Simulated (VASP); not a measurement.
A run of VASP 6.6.1:

INCAR

```
SYSTEM = Al4CoNi3
PREC = Accurate
ENCUT = 520
EDIFF = 1E-7
ISMEAR = 0
SIGMA = 0.2
LREAL = .FALSE.
LASPH = .TRUE.
NELM = 150
ALGO = Normal
ISIF = 2
LWAVE = .FALSE.
LCHARG = .TRUE.
ISPIN = 2
MAGMOM = 0 0 0 0 0 0.15 0 0.66
LORBIT = 11
LMAXMIX = 4
GGA = PE
LVHAR = .TRUE.
NBANDS = 40
KPAR = 4
```

The input KPOINTS:

```
regular mesh
0
G
  6 6 4
  0 0 0
```

POSCAR

```
Al4CoNi3
1.0
    4.0670743913     -0.0013980600      0.0001919660
   -0.0014162330      4.0671456644      0.0001980909
   -0.0004210358     -0.0002735941      5.8127215523
Al Ni Co
4 3 1
Direct
    0.0000002866      0.4999930670      0.7485679834
    0.0000155553      0.4999960572      0.2514395405
    0.5000040931      0.0000099938      0.7485710328
    0.4999874976      0.0000077284      0.2514444153
   -0.0000349714     -0.0000184078     -0.0000150415
   -0.0000025206     -0.0000038122      0.5000056841
    0.5000444364      0.5000272816     -0.0000076854
    0.4999856229      0.4999880921      0.4999940707
```

Potentials or basis: VASP PAW PBE potentials, release 64 (Al, Ni, Co).

Run with:

```sh
$ cat potpaw_PBE.64/Al/POTCAR potpaw_PBE.64/Ni/POTCAR potpaw_PBE.64/Co/POTCAR > POTCAR
$ mpirun -np 4 vasp_std > vasp.out
```

Hardware: 4 MPI ranks on Intel(R) Xeon(R) Platinum 8488C (Sapphire Rapids), on a shared host.

Question: Estimate the wall time of this run.

Answer: Wall time 2.6 min on 4 MPI ranks on Intel(R) Xeon(R) Platinum 8488C (Sapphire Rapids), on a shared host, peak memory 0.53 GiB a rank. Counts: scf iterations 20, k points 76.
